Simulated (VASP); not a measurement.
CrAuI2:

```xyz
4
Lattice="3.9896 0.0000 0.0000 -1.9948 3.4551 0.0000 0.0000 -2.3034 8.2466" Properties=species:S:1:pos:R:3 pbc="T T T"
Cr    1.9948   -1.1517    4.1233
I     0.0000    0.0000    2.7684
I     1.9948    1.1517    5.4782
Au    0.0000    0.0000    0.0000
```

```yaml
Program: VASP 6.6.1
Task: relaxation of cell and atoms
Functional: r2SCAN
Potentials_or_basis: VASP PAW PBE potentials, release 64 (Cr_pv, I, Au)
Cutoff: 600 eV
k_mesh: 5 × 5 × 5
Occupations: fermi-dirac, width 0.1 eV
Spin: no spin polarisation
```

At the start: pressure -0.6 GPa; volume 28.42 Å³/atom.

Question: How do energy, volume and symmetry change on relaxing?

Answer: Over 7 steps the energy falls by 28.2 meV/atom and the volume is 27.36 Å³/atom (-3.7 %); space group R-3m (No. 166, to 0.1 Å) before and after.

The path:
```
step  energy change (eV)  largest force (eV/Å)  pressure (GPa)  volume (Å³)
   1              0.0000                1.0033           -0.61       113.68
   2             -0.0793                0.4963           -0.23       111.90
   3             -0.0954                0.0643            0.30       110.65
   4             -0.0956                0.1054            0.22       110.76
   5             -0.1073                0.0339           -0.33       111.17
   6             -0.1087                0.0069           -0.62       111.38
   7             -0.1128                0.0091            0.00       109.45
```

Final structure:
```
Cr I Au
1.0
     3.90905    0.00000    0.00000
    -1.95452    3.38534    0.00000
     0.00000   -2.25689    8.27047
Cr I Au
1 2 1
Cartesian
  1.9545 -1.1284 4.1352
  0.0000 0.0000 2.6686
  1.9545 1.1284 5.6019
  0.0000 0.0000 0.0000
```

Caveat: the k points lie up to 0.37 Å⁻¹ apart in the final cell, too coarse for converged energies and pressures of a metal; the PAW data sets were made with another functional, which shifts forces and pressure a little; an odd number of electrons without spin polarisation forces a metal; a magnetic or distorted state may lie lower; the run has no spin polarisation.

The r2SCAN cell relaxation behind this (4 atoms in its input) took 37 min of wall time on one MPI rank of Intel Xeon 8259CL. The command was `mpirun -np 1 vasp_std > vasp.out`. The host was shared with other jobs, which can slow a run.
